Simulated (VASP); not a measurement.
**Hf2CO2: single point with revPBE+D3(BJ)**

Hf2CO2, a slab with vacuum:

```
CELL_PARAMETERS angstrom
3.23538 0.00000 0.00000
-1.61769 2.80192 0.00000
0.00000 0.00000 22.78000
ATOMIC_POSITIONS crystal
O 0.00000 0.00000 0.46532
O 0.33333 0.66667 0.67048
Hf 0.33333 0.66667 0.50709
Hf 0.00000 0.00000 0.62826
C 0.66667 0.33333 0.56766
```

```json
{
  "Program": "VASP 6.6.1",
  "Task": "single point",
  "Functional": "revPBE",
  "Dispersion": "D3(BJ)",
  "Potentials or basis": "VASP PAW PBE potentials, release 64 (O, Hf_pv, C)",
  "Cutoff": "520 eV",
  "k mesh": "12 × 12 × 1",
  "Occupations": "gaussian, width 0.04 eV",
  "Spin": "no spin polarisation",
  "Dipole correction": "yes",
  "Further INCAR settings": "ALGO = Normal; EDIFF = 1e-06; NBANDS = 26; NELMDL = -8"
}
```

```
Largest force              : 0.192 eV/Å
Band gap on the k mesh     : 0.95 eV (least direct gap 2.05 eV)
Dispersion energy per atom : -0.357 eV
```

Forces in eV/Å, atoms in the order of the input:
```
O    0.000  0.000  0.038
O    0.000  0.000 -0.192
Hf   0.000  0.000  0.008
Hf   0.000  0.000  0.125
C    0.000  0.000  0.021
```

Levels at points of the mesh, in eV from the valence-band top:
```csv
k point,band 16,band 17,band 18,band 19,band 20,band 21
"(0.00, 0.00, 0.00)",-1.45,0.00,0.00,2.37,2.37,2.62
"(0.50, 0.00, 0.00)",-3.14,-1.54,-1.09,0.95,3.57,5.00
```

It took 3.5 min on 1 thread of Intel(R) Xeon(R) Processor (Emerald Rapids), with other jobs on the host, peak memory 0.37 GiB.

Caveat: the PAW data sets were made with another functional, which shifts forces and pressure a little; spin-orbit coupling is left out, which moves the levels of the heavy elements.
